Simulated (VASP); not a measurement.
TiO:

```
Ti O
1.0
     3.03100    0.00000    0.00000
    -1.51550    2.62492    0.00000
     0.00000    0.00000    3.23770
Ti O
1 1
Direct
  0.66667 0.33333 0.00000
  0.00000 0.00000 0.50000
```

```yaml
Program: VASP 6.6.1
Task: relaxation of cell and atoms
Functional: r2SCAN
Potentials_or_basis: VASP PAW PBE potentials, release 64 (Ti_sv, O)
Cutoff: 600 eV
k_mesh: 18 × 18 × 14
Occupations: gaussian, width 0.1 eV
Spin: no spin polarisation
```

At the start: pressure -39.3 GPa; volume 12.88 Å³/atom.

Where does the relaxation end?

Over 9 steps the energy falls by 551.8 meV/atom and the volume is 9.65 Å³/atom (-25.1 %); space group P-6m2 (No. 187, to 0.1 Å) before and after.

The path:
| step | energy change (eV) | largest force (eV/Å) | pressure (GPa) | volume (Å³) |
| --- | --- | --- | --- | --- |
| 1 | 0.0000 | 0.0000 | -39.34 | 25.76 |
| 2 | -0.2345 | 0.0000 | 87.02 | 15.63 |
| 3 | -1.1011 | 0.0000 | -2.52 | 19.49 |
| 4 | -1.1030 | 0.0000 | -0.48 | 19.33 |
| 5 | -1.1030 | 0.0000 | 1.11 | 19.22 |
| 6 | -1.1033 | 0.0000 | -1.05 | 19.39 |
| 7 | -1.1035 | 0.0000 | -0.22 | 19.32 |
| 8 | -1.1036 | 0.0000 | 0.08 | 19.30 |
| 9 | -1.1036 | 0.0000 | -0.01 | 19.31 |

Final structure:
```
CELL_PARAMETERS angstrom
2.80838 0.00000 0.00000
-1.40419 2.43213 0.00000
0.00000 0.00000 2.82641
ATOMIC_POSITIONS crystal
Ti 0.66667 0.33333 0.00000
O 0.00000 0.00000 0.50000
```

Caveat: the volume moved by over 15 % at a fixed basis, so the end points are rough; the PAW data sets were made with another functional, which shifts forces and pressure a little.

Cost: the r2SCAN cell relaxation behind this (2 atoms in its input) needed 25 min on one MPI rank of Intel Xeon 6975P-C. Command: `mpirun -np 1 vasp_std > vasp.out`. The host was shared with other jobs, which can slow a run.
